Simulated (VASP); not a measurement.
# Ir (P6_3/mmc) in VASP: a series of runs, part 2 of 2

VASP 6.6.1. Earlier steps stand in the parts before.

### 3 Single point, r2SCAN (14.24 Å³/atom)

This run uses another cell than the first one, of 14.24 Å³/atom.

Input file POSCAR:

```
Ir
1.0
    2.7199504802      0.0000000000      0.0000000000
   -1.3599752401      2.3555462129      0.0000000000
    0.0000000000      0.0000000000      8.8906220815
Ir
4
Direct
    0.0000000000      0.0000000000      1.0000000000
    0.0000000000      0.0000000000      0.5000000000
    0.3333333333      0.6666666667      0.2500000000
    0.6666666667      0.3333333333      0.7500000000
```

Input file INCAR.step1:

```
SYSTEM = Ir
PREC     = Accurate       ! precision mode
ENCUT    = 620            ! plane-wave cutoff, eV
ISMEAR   = -1             ! smearing method
SIGMA    = 0.1            ! smearing width, eV
LREAL    = .FALSE.        ! projectors in reciprocal space
LASPH    = .TRUE.         ! aspherical terms in the spheres
NELM     = 120            ! most SCF steps
NBANDS   = 42             ! bands
GGA      = PE             ! functional
ALGO     = Normal         ! electronic algorithm
EDIFF    = 1E-5           ! SCF threshold, eV
LWAVE    = .TRUE.         ! write WAVECAR
LCHARG   = .FALSE.        ! write CHGCAR
GGA_COMPAT= .FALSE.
```

Input file INCAR.step2:

```
SYSTEM = Ir
PREC     = Accurate       ! precision mode
ENCUT    = 620            ! plane-wave cutoff, eV
EDIFF    = 1E-6           ! SCF threshold, eV
ISMEAR   = -1             ! smearing method
SIGMA    = 0.1            ! smearing width, eV
LREAL    = .FALSE.        ! projectors in reciprocal space
LASPH    = .TRUE.         ! aspherical terms in the spheres
NELM     = 120            ! most SCF steps
ALGO     = Normal         ! electronic algorithm
ISIF     = 2              ! what is computed and relaxed
LWAVE    = .FALSE.        ! write WAVECAR
LCHARG   = .TRUE.         ! write CHGCAR
METAGGA  = R2SCAN         ! meta-GGA
LMIXTAU  = .TRUE.       
LELF     = .TRUE.         ! ELF
LVHAR    = .TRUE.       
NBANDS   = 42             ! bands
ISTART   = 1            
GGA_COMPAT= .FALSE.
```

Input file KPOINTS:

```
Automatic mesh
0
G
  15 15 4
  0 0 0
```

Potentials or basis: VASP PAW PBE potentials, release 64 (Ir_sv_GW).

The run is started by

```
cat potpaw_PBE.64/Ir_sv_GW/POTCAR > POTCAR
cp INCAR.step1 INCAR
mpirun -np 1 vasp_std > vasp.out
cp INCAR.step2 INCAR
mpirun -np 1 vasp_std > vasp.out
```

OUTCAR:

```text
SYSTEM = Ir
   PREC = Accurate
   ENCUT = 620
   EDIFF = 1E-6
   ISMEAR = -1
   LREAL = .FALSE.
   LASPH = .TRUE.
   NELM = 120
   ISIF = 2
   METAGGA = R2SCAN
   ISTART = 1

 ion  position               nearest neighbor table
   1  0.000  0.000  0.000-   3 2.72   4 2.72   4 2.72   3 2.72   4 2.72   3 2.72
   2  0.000  0.000  0.500-   3 2.72   4 2.72   4 2.72   3 2.72   4 2.72   3 2.72
   3  0.333  0.667  0.250-   1 2.72   2 2.72   1 2.72   2 2.72   1 2.72   2 2.72
   4  0.667  0.333  0.750-   1 2.72   2 2.72   1 2.72   2 2.72   1 2.72   2 2.72

  LATTYP: Found a hexagonal cell.
 ALAT       =     2.7199504802
 C/A-ratio  =     3.2686705682

  Lattice vectors:

 A1 = (   2.7199504802,   0.0000000000,   0.0000000000)
 A2 = (  -1.3599752401,   2.3555462129,   0.0000000000)
 A3 = (   0.0000000000,   0.0000000000,   8.8906220815)

Analysis of symmetry for initial positions (statically):
=====================================================================
 Subroutine PRICEL returns:
 Original cell was already a primitive cell.

 Routine SETGRP: Setting up the symmetry group for a
 hexagonal supercell.

 Subroutine GETGRP returns: Found 24 space group operations
 (whereof 12 operations were pure point group operations)
 out of a pool of 24 trial point group operations.

The static configuration has the point symmetry D_3d.
 The point group associated with its full space group is D_6h.

Analysis of symmetry for dynamics (positions and initial velocities):
=====================================================================
 Subroutine PRICEL returns:
 Original cell was already a primitive cell.

 Routine SETGRP: Setting up the symmetry group for a
 hexagonal supercell.

 Subroutine GETGRP returns: Found 24 space group operations
 (whereof 12 operations were pure point group operations)
 out of a pool of 24 trial point group operations.

The dynamic configuration has the point symmetry D_3d.
 The point group associated with its full space group is D_6h.

 Subroutine INISYM returns: Found 24 space group operations
 (whereof 12 operations are pure point group operations),
 and found     1 'primitive' translations

----------------------------------------------------------------------------------------

                                     Primitive cell

  volume of cell :      56.9619

  direct lattice vectors                    reciprocal lattice vectors
     2.719950480  0.000000000  0.000000000     0.367653752  0.212264993  0.000000000
    -1.359975240  2.355546213  0.000000000     0.000000000  0.424529986  0.000000000
     0.000000000  0.000000000  8.890622082     0.000000000  0.000000000  0.112478069

  length of vectors
     2.719950480  2.719950480  8.890622082     0.424529986  0.424529986  0.112478069

  position of ions in fractional coordinates (direct lattice)
     0.000000000  0.000000000  0.000000000
     0.000000000  0.000000000  0.500000000
     0.333333333  0.666666667  0.250000000
     0.666666667  0.333333333  0.750000000

  ion indices of the primitive-cell ions
   primitive index   ion index
                 1           1
                 2           2
                 3           3
                 4           4

----------------------------------------------------------------------------------------

 KPOINTS: Automatic mesh

Automatic generation of k-mesh.
 Grid dimensions read from file:
 generate k-points for:   15   15    4

 Generating k-lattice:

  Cartesian coordinates                     Fractional coordinates (reciprocal lattice)
     0.024510250  0.014151000  0.000000000     0.066666667 -0.000000000  0.000000000
     0.000000000  0.028301999  0.000000000     0.000000000  0.066666667  0.000000000
     0.000000000  0.000000000  0.028119517     0.000000000  0.000000000  0.250000000

  Length of vectors
     0.028301999  0.028301999  0.028119517

  Shift w.r.t. Gamma in fractional coordinates (k-lattice)
     0.000000000  0.000000000  0.000000000

 Subroutine IBZKPT returns following result:
 ===========================================

 Found     81 irreducible k-points:

 Following reciprocal coordinates:
            Coordinates               Weight
  0.000000  0.000000  0.000000      1.000000
  0.066667 -0.000000  0.000000      6.000000
  0.133333 -0.000000  0.000000      6.000000
  0.200000 -0.000000  0.000000      6.000000
  0.266667 -0.000000  0.000000      6.000000
  0.333333  0.000000  0.000000      6.000000
[... 16 lines left out ...]
  0.333333  0.200000  0.000000     12.000000
  0.400000  0.200000  0.000000      6.000000
 [... further k-points ...]
   k-points           NKPTS =     81   k-points in BZ     NKDIM =     81   number of bands    NBANDS=     42
   number of dos      NEDOS =    301   number of ions     NIONS =      4
   total plane-waves  NPLWV =  41472
   dimension x,y,z NGX =    24 NGY =   24 NGZ =   72
   dimension x,y,z NGXF=    48 NGYF=   48 NGZF=  144
   ions per type =               4
   NGX,Y,Z   is equivalent  to a cutoff of  14.67, 14.67, 13.46 a.u.
   NGXF,Y,Z  is equivalent  to a cutoff of  29.34, 29.34, 26.93 a.u.
 SYSTEM =  Ir
   PREC   = accura    normal or accurate (medium, high low for compatibility)
   ISTART =      1    job   : 0-new  1-cont  2-samecut
   ICHARG =      0    charge: 1-file 2-atom 10-const
   ISPIN  =      1    spin polarized calculation?
   LNONCOLLINEAR =      F non collinear calculations
   LSORBIT =      F    spin-orbit coupling
   LASPH  =      T    aspherical Exc in radial PAW
   ENCUT  =  620.0 eV  45.57 Ry    6.75 a.u.   5.52  5.52 18.05*2*pi/ulx,y,z
   NELM   =    120;   NELMIN=  2; NELMDL=  0     # of ELM steps
   EDIFF  = 0.1E-05   stopping-criterion for ELM
   LREAL  =      F    real-space projection
[... 7 lines left out ...]
   TEBEG  =    0.0;   TEEND  =   0.0 temperature during run
   PSTRESS=    0.0 pullay stress
   NELECT =      68.0000    total number of electrons
   NUPDOWN=      -1.0000    fix difference up-down
   EMIN   =  10.00;   EMAX   =-10.00  energy-range for DOS
   EFERMI =   0.00;   METHOD = LEGACY
   ISMEAR =    -1;   SIGMA  =   0.10  broadening in eV -4-tet -1-fermi 0-gaus
   EFERMI_NEDOS =   21; number of points for ismear=-14 and -15
   IALGO  =     38    algorithm
   IMIX   =      4    mixing-type and parameters
     AMIX     =   0.40;   BMIX     =  1.00
     AMIX_MAG =   1.60;   BMIX_MAG =  1.00
  volume/ion in A,a.u.               =      14.24        96.10
  Fermi-wavevector in a.u.,A,eV,Ry     =   1.736666  3.281822 41.035273  3.016008
  Thomas-Fermi vector in A             =   2.810037
   LORBIT       =      0    0 simple, 1 ext, 2 COOP (PROOUT), +10 PAW based schemes
   METAGGA = R2SCAN    functional components
   LHFCALC =     F    Hartree Fock is set to
   AEXX    =    0.0000 exact exchange contribution
   IVDW    =     0    specifies the selected vdW correction
   LEPSILON=     F    determine dielectric tensor
   LRPA    =     F    only Hartree local field effects (RPA)
 non-spin polarized calculation
  energy-cutoff  :      620.00
  volume of cell :       56.96
 maximum number of plane-waves:      2041
 NGX is ok and might be reduce to    24

 number of electron      67.9999999 magnetization

 Free energy of the ion-electron system (eV)
  ---------------------------------------------------
  ext. energy  EPLUGINS =         0.00000000
  ---------------------------------------------------
  free energy    TOTEN  =      -211.54384710 eV

  energy without entropy =     -211.42513814  energy(sigma->0) =     -211.48449262

 E-fermi :  12.5523     XC(G=0): -15.8533

 val. band max:       12.5414114818   @ k =   0.2667  -0.0000   0.2500
 cond. band min:      12.5558027146   @ k =   0.4000   0.2000   0.0000
 fundamental gap:      0.0143912328
 Fermi energy:        12.5522612280

 k-point     1 :       0.0000    0.0000    0.0000
  band No.  band energies     occupation
      1     -82.4995      2.00000
      2     -82.4722      2.00000
      3     -82.4513      2.00000
      4     -82.4237      2.00000
      5     -39.1241      2.00000
      6     -38.7217      2.00000
[... 34 lines left out ...]
     41      20.0648      0.00000
     42      25.8351      0.00000
[... 994 lines left out ...]
      2     -82.4201      2.00000
      3     -82.3989      2.00000
      4     -82.3965      2.00000
      5     -39.0510      2.00000
      6     -39.0036      2.00000
[... 34 lines left out ...]
     41      20.0661      0.00000
     42      20.6125      0.00000

 [... further k-points ...]

------------------------ aborting loop because EDIFF is reached ----------------------------------------

  FORCE on cell =-STRESS in cart. coord.  units (eV):
  Direction    XX          YY          ZZ          XY          YZ          ZX
  --------------------------------------------------------------------------------------
  -------------------------------------------------------------------------------------
  Total       -0.3605709     -0.3605709     -0.4206310     -0.0000000      0.0000000     -0.0000000
  in kB      -10.1418348    -10.1418348    -11.8311541     -0.0000000      0.0000000     -0.0000000
  external PRESSURE =     -10.7049412 kB  Pullay stress =       0.0000000 kB

 VOLUME and BASIS-vectors are now :
 -----------------------------------------------------------------------------
  energy-cutoff  :      620.00
  volume of cell :       56.96
      direct lattice vectors                 reciprocal lattice vectors
     2.719950480  0.000000000  0.000000000     0.367653752  0.212264993  0.000000000
    -1.359975240  2.355546213  0.000000000     0.000000000  0.424529986  0.000000000
     0.000000000  0.000000000  8.890622082     0.000000000  0.000000000  0.112478069

 POSITION                                       TOTAL-FORCE (eV/Angst)
 -----------------------------------------------------------------------------------
      0.00000      0.00000      0.00000         0.000000      0.000000     -0.000000
      0.00000      0.00000      4.44531         0.000000      0.000000     -0.000000
     -0.00000      1.57036      2.22266        -0.000000      0.000000      0.000000
      1.35998      0.78518      6.66797         0.000000     -0.000000      0.000000
 -----------------------------------------------------------------------------------
    total drift:                               -0.000000      0.000000     -0.000000

  FREE ENERGIE OF THE ION-ELECTRON SYSTEM (eV)
  ---------------------------------------------------
  free  energy   TOTEN  =      -211.5438470976 eV

  energy  without entropy=     -211.4251381447  energy(sigma->0) =     -211.48449262
```

It took 12 min on 1 thread of Intel Xeon Platinum 8259CL at 2.50GHz (Skylake/Cascade Lake), shared host; peak memory 0.33 GiB.

What came out:

```
Free energy            : -211.5438 eV
Pressure               : -1.1 GPa
Band gap on the k mesh : zero (bands 34 and 35 overlap by 2.63 eV)
```

Stress tensor (GPa, compression positive):
```
-1.01  0.00  0.00
 0.00 -1.01  0.00
 0.00  0.00 -1.18
```

Caveat: the PAW data sets were made with another functional, which shifts forces and pressure a little; spin-orbit coupling is left out, which moves the levels of the heavy elements.
